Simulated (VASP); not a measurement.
Input of a VASP 6.6.1 run:

INCAR

```
SYSTEM = AlN
PREC = Accurate
ENCUT = 520
EDIFF = 1E-6
ISMEAR = 0
SIGMA = 0.01
LREAL = .FALSE.
LASPH = .TRUE.
NELM = 120
ALGO = Normal
ISIF = 2
LWAVE = .FALSE.
LCHARG = .FALSE.
LDIPOL = .TRUE.
IDIPOL = 3
DIPOL = 0.5 0.5 0.333
GGA = PE
NBANDS = 11
GGA_COMPAT = .FALSE.
NELMDL = -8
```

KPOINTS

```
Automatic mesh
0
G
  9 9 1
  0 0 0
```

The input POSCAR:

```
AlN
1.0
    3.1042378062      0.0000000000      0.0000000000
   -1.5521189031      2.6883487996      0.0000000000
    0.0000000000      0.0000000000     24.6000000000
Al N
1 1
Direct
    0.3333333333      0.6666666667      0.3333333333
    0.6666666667      0.3333333333      0.3333333333
```

Potentials or basis: VASP PAW PBE potentials, release 64 (Al, N).

Command:

```console
$ cat potpaw_PBE.64/Al/POTCAR potpaw_PBE.64/N/POTCAR > POTCAR
$ mpirun -np 1 vasp_std > vasp.out
```

Question: What does it give for the band gap on the k mesh?

Answer: 2.97 eV (least direct gap 3.66 eV).

The PBE single point behind this (2 atoms in its input) took 42 s (wall time) on one MPI rank of Intel Xeon (Emerald Rapids). The host was shared, so the time is rough.
